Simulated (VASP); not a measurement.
# SrO (I4mm) in VASP: further runs

The runs below take SrO through single point, with PBE.

All numbers are computed with VASP 6.6.1; they aren't measurements. Logs are shortened: lines on timing, memory, paths and dates and some standing lists are left out, and cuts for length are marked.

### Step 1. The cell of the first run

It takes space group I4mm (No. 107, tetragonal). The conventional cell has a = 3.634 Å, b = 3.634 Å, c = 5.140 Å, α = 90.00°, β = 90.00°, γ = 90.00°. Within 3.0 Å of Sr (site symmetry 4mm) lie 6 O at 2.27 to 2.87 Å. O (site symmetry 4mm) has 6 Sr at 2.27 to 2.87 Å within 3.0 Å.

### Step 2. Single point, PBE (atom 1 (Sr) moved by (-0.300, +0.000) A along x and y)

INCAR reads:

```
SYSTEM = SrO
ALGO = Normal ; EDIFF = 1E-6
ENCUT = 600 ; GGA = PE
GGA_COMPAT = .FALSE. ; ISIF = 2
ISMEAR = 0 ; LASPH = .TRUE.
LCHARG = .FALSE. ; LREAL = .FALSE.
LWAVE = .FALSE. ; NBANDS = 15
NELM = 120 ; PREC = Accurate
SIGMA = 0.05
```

KPOINTS reads:

```
k-points
0
G
  8 8 8
  0 0 0
```

POSCAR reads:

```
SrO
1.0
    0.0000000000      2.5698000000      2.5698000000
    2.5698000000      0.0000000000      2.5698000000
    2.5698000000      2.5698000000      0.0000000000
Sr O
1 1
Direct
    0.0583703012     -0.0583703012     -0.0583703012
    0.5000000000      0.5000000000      0.5000000000
```

Potentials or basis: VASP PAW PBE potentials, release 64 (Sr_sv, O).

Started as:

```bash
> cat potpaw_PBE.64/Sr_sv/POTCAR potpaw_PBE.64/O/POTCAR > POTCAR
> mpirun -np 1 vasp_std > vasp.out
```

OUTCAR:

```text
SYSTEM = SrO
   EDIFF = 1E-6
   ENCUT = 600
   GGA = PE
   ISIF = 2
   ISMEAR = 0
   LASPH = .TRUE.
   LREAL = .FALSE.
   NELM = 120
   PREC = Accurate

 ion  position               nearest neighbor table
   1  0.058  0.942  0.942-   2 2.27   2 2.59   2 2.59   2 2.59   2 2.59   2 2.87
   2  0.500  0.500  0.500-   1 2.27   1 2.59   1 2.59   1 2.59   1 2.59   1 2.87

  LATTYP: Found a face centered cubic cell.
 ALAT       =     5.1396000000

  Lattice vectors:

 A1 = (   0.0000000000,   2.5698000000,   2.5698000000)
 A2 = (   2.5698000000,   0.0000000000,   2.5698000000)
 A3 = (   2.5698000000,   2.5698000000,   0.0000000000)

Analysis of symmetry for initial positions (statically):
=====================================================================
 Subroutine PRICEL returns:
 Original cell was already a primitive cell.

 Routine SETGRP: Setting up the symmetry group for a
 face centered cubic supercell.

 Subroutine GETGRP returns: Found  8 space group operations
 (whereof  8 operations were pure point group operations)
 out of a pool of 48 trial point group operations.

The static configuration has the point symmetry C_4v.

Analysis of symmetry for dynamics (positions and initial velocities):
=====================================================================
 Subroutine PRICEL returns:
 Original cell was already a primitive cell.

 Routine SETGRP: Setting up the symmetry group for a
 face centered cubic supercell.

 Subroutine GETGRP returns: Found  8 space group operations
 (whereof  8 operations were pure point group operations)
 out of a pool of 48 trial point group operations.

The dynamic configuration has the point symmetry C_4v.

 Subroutine INISYM returns: Found  8 space group operations
 (whereof  8 operations are pure point group operations),
 and found     1 'primitive' translations

----------------------------------------------------------------------------------------

                                     Primitive cell

  volume of cell :      33.9413

  direct lattice vectors                    reciprocal lattice vectors
     0.000000000  2.569800000  2.569800000    -0.194567671  0.194567671  0.194567671
     2.569800000  0.000000000  2.569800000     0.194567671 -0.194567671  0.194567671
     2.569800000  2.569800000  0.000000000     0.194567671  0.194567671 -0.194567671

  length of vectors
     3.634246013  3.634246013  3.634246013     0.337001091  0.337001091  0.337001091

  position of ions in fractional coordinates (direct lattice)
     0.058370301  0.941629699  0.941629699
     0.500000000  0.500000000  0.500000000

  ion indices of the primitive-cell ions
[... 89 lines left out ...]
   EFERMI =   0.00;   METHOD = LEGACY
   ISMEAR =     0;   SIGMA  =   0.05  broadening in eV -4-tet -1-fermi 0-gaus
   EFERMI_NEDOS =   21; number of points for ismear=-14 and -15
   IALGO  =     38    algorithm
   IMIX   =      4    mixing-type and parameters
     AMIX     =   0.40;   BMIX     =  1.00
     AMIX_MAG =   1.60;   BMIX_MAG =  1.00
  volume/ion in A,a.u.               =      16.97       114.52
  Fermi-wavevector in a.u.,A,eV,Ry     =   1.274106  2.407711 22.086959  1.623346
  Thomas-Fermi vector in A             =   2.406892
   LORBIT       =      0    0 simple, 1 ext, 2 COOP (PROOUT), +10 PAW based schemes
   GGA     = PE    functional components
   LHFCALC =     F    Hartree Fock is set to
   AEXX    =    0.0000 exact exchange contribution
   IVDW    =     0    specifies the selected vdW correction
   LEPSILON=     F    determine dielectric tensor
   LRPA    =     F    only Hartree local field effects (RPA)
 non-spin polarized calculation
 Gauss-broadening in eV      SIGMA  =   0.05
  energy-cutoff  :      600.00
  volume of cell :       33.94
 maximum number of plane-waves:      1158
 NGX is ok and might be reduce to    30

 number of electron      15.9999997 magnetization

 Free energy of the ion-electron system (eV)
  ---------------------------------------------------
  ext. energy  EPLUGINS =         0.00000000
  ---------------------------------------------------
  free energy    TOTEN  =       -11.90149094 eV

  energy without entropy =      -11.90149094  energy(sigma->0) =      -11.90149094

 E-fermi :   1.8894     XC(G=0): -10.0082

 val. band max:        1.5737005575   @ k =  -0.3750   0.5000   0.1250
 cond. band min:       4.9471759728   @ k =   0.0000   0.5000   0.5000
 fundamental gap:      3.3734754153
 Fermi energy:         1.8894380325

 k-point     1 :       0.0000    0.0000    0.0000
  band No.  band energies     occupation
      1     -30.6527      2.00000
      2     -13.7178      2.00000
      3     -12.2890      2.00000
      4     -12.2890      2.00000
      5     -12.0741      2.00000
      6       1.4041      2.00000
      7       1.4041      2.00000
      8       1.4787      2.00000
      9       5.5949      0.00000
     10       7.9307      0.00000
     11       8.2637      0.00000
     12       8.2637      0.00000
     13      10.0883      0.00000
     14      10.6288      0.00000
[... 401 lines left out ...]
      2     -14.6276      2.00000
      3     -12.8145      2.00000
      4     -12.5635      2.00000
      5     -11.5128      2.00000
      6       0.3436      2.00000
      7       0.7495      2.00000
      8       1.1371      2.00000
      9       6.8324      0.00000
     10       9.3374      0.00000
     11      10.5201      0.00000
     12      11.4323      0.00000
     13      12.9922      0.00000
     14      13.9868      0.00000
     15      15.4170      0.00000

 [... further k-points ...]

------------------------ aborting loop because EDIFF is reached ----------------------------------------

  FORCE on cell =-STRESS in cart. coord.  units (eV):
  Direction    XX          YY          ZZ          XY          YZ          ZX
  --------------------------------------------------------------------------------------
  -------------------------------------------------------------------------------------
  Total        2.8628166      0.5494356      0.5494356      0.0000000     -0.0000000      0.0000000
  in kB      135.1375811     25.9357837     25.9357837      0.0000000     -0.0000000      0.0000000
  external PRESSURE =      62.3363829 kB  Pullay stress =       0.0000000 kB

 VOLUME and BASIS-vectors are now :
 -----------------------------------------------------------------------------
  energy-cutoff  :      600.00
  volume of cell :       33.94
      direct lattice vectors                 reciprocal lattice vectors
     0.000000000  2.569800000  2.569800000    -0.194567671  0.194567671  0.194567671
     2.569800000  0.000000000  2.569800000     0.194567671 -0.194567671  0.194567671
     2.569800000  2.569800000  0.000000000     0.194567671  0.194567671 -0.194567671

 POSITION                                       TOTAL-FORCE (eV/Angst)
 -----------------------------------------------------------------------------------
      4.83960      2.56980      2.56980         1.180187      0.000000      0.000000
      2.56980      2.56980      2.56980        -1.180187      0.000000      0.000000
 -----------------------------------------------------------------------------------
    total drift:                               -0.000206     -0.000000     -0.000000

  FREE ENERGIE OF THE ION-ELECTRON SYSTEM (eV)
  ---------------------------------------------------
  free  energy   TOTEN  =       -11.9014909436 eV

  energy  without entropy=      -11.9014909436  energy(sigma->0) =      -11.90149094
```

stdout:

```text
POSCAR found type information on POSCAR SrO
 POSCAR found :  2 types and       2 ions
 scaLAPACK will be used
 LDA part: xc-table for (Slater+PW92), standard interpolation
 POSCAR, INCAR and KPOINTS ok, starting setup
 FFT: planning ... GRIDC
 FFT: planning ... GRID_SOFT
 FFT: planning ... GRID
 WAVECAR not read
 entering main loop
```

Wall time 22 s (1 thread of Intel Xeon Platinum 8488C (Sapphire Rapids), shared host); peak memory 0.19 GiB.

Results:

```
Free energy            : -11.9015 eV
Pressure               : 6.2 GPa
Largest force          : 1.180 eV/Å
Band gap on the k mesh : 3.37 eV (least direct gap 3.42 eV)
```

Forces in eV/Å, atoms in the order of the input:
```
Sr   1.180  0.000  0.000
O   -1.180  0.000  0.000
```

Stress tensor (GPa, compression positive):
```
13.51  0.00  0.00
 0.00  2.59  0.00
 0.00  0.00  2.59
```

Caveat: the cell differs from its parent crystal (atom 1 (Sr) moved by (-0.300, +0.000) A along x and y); the stress differs along the axes, from 3 to 14 GPa; forces of over 1 eV/Å act on the atoms, so gaps and moduli don't describe the material at rest.

### Step 3. Single point, PBE (atom 1 (Sr) moved by (-0.150, +0.000) A along x and y)

INCAR reads:

```
PREC     = Accurate       # precision mode
ENCUT    = 600            # plane-wave cutoff, eV
EDIFF    = 1E-6           # SCF threshold, eV
ISMEAR   = 0              # smearing method
SIGMA    = 0.05           # smearing width, eV
LREAL    = False          # projectors in reciprocal space
LASPH    = True           # aspherical terms in the spheres
NELM     = 120            # most SCF steps
ALGO     = Normal         # electronic algorithm
ISIF     = 2              # what is computed and relaxed
LWAVE    = False          # write WAVECAR
LCHARG   = False          # write CHGCAR
GGA      = PE             # functional
NBANDS   = 15             # bands
GGA_COMPAT= False
```

KPOINTS reads:

```
Automatic mesh
0
Gamma
  8 8 8
```

Changes to POSCAR since step 2:

```diff
@@ -8,3 +8,3 @@
 Direct
-    0.0583703012     -0.0583703012     -0.0583703012
+    0.0291851506     -0.0291851506     -0.0291851506
     0.5000000000      0.5000000000      0.5000000000
```

Potentials or basis: VASP PAW PBE potentials, release 64 (Sr_sv, O).

Started as:

```bash
> cat potpaw_PBE.64/Sr_sv/POTCAR potpaw_PBE.64/O/POTCAR > POTCAR
> mpirun -np 1 vasp_std > vasp.out
```

It took 21 s on 1 thread of Intel Xeon Platinum 8488C (Sapphire Rapids), shared host; peak memory 0.19 GiB.

The run converged. Its results:

```yaml
Free_energy: -12.0138 eV
Pressure: 4.0 GPa
Largest_force: 0.408 eV/Å
Band_gap_on_the_k_mesh: 3.32 eV (least direct gap 3.37 eV)
```

Forces on the atoms (eV/Å):
```
Sr   0.408  0.000  0.000
O   -0.408  0.000  0.000
```

Stress tensor (GPa, compression positive):
```
5.81 0.00 0.00
0.00 3.16 0.00
0.00 0.00 3.16
```

Levels at points of the mesh, in eV from the valence-band top:
```
           k point  band 5  band 6  band 7  band 8  band 9  band 10  band 11  band 12
(0.00, 0.00, 0.00)  -13.89   -0.02   -0.02    0.00    4.03     6.28     6.37     6.37
(0.50, 0.00, 0.00)  -12.76   -2.12   -1.09   -1.07    6.58     8.33     8.93     9.05
(0.50, 0.50, 0.00)  -14.16   -0.39   -0.18   -0.04    3.50     7.81    10.28    10.46
(0.00, 0.50, 0.50)  -14.32   -0.34   -0.05   -0.05    3.32     7.78    10.26    10.27
```

Caveat: the cell differs from its parent crystal (atom 1 (Sr) moved by (-0.150, +0.000) A along x and y); the cell stands under pressure. A k mesh can miss the band edges.
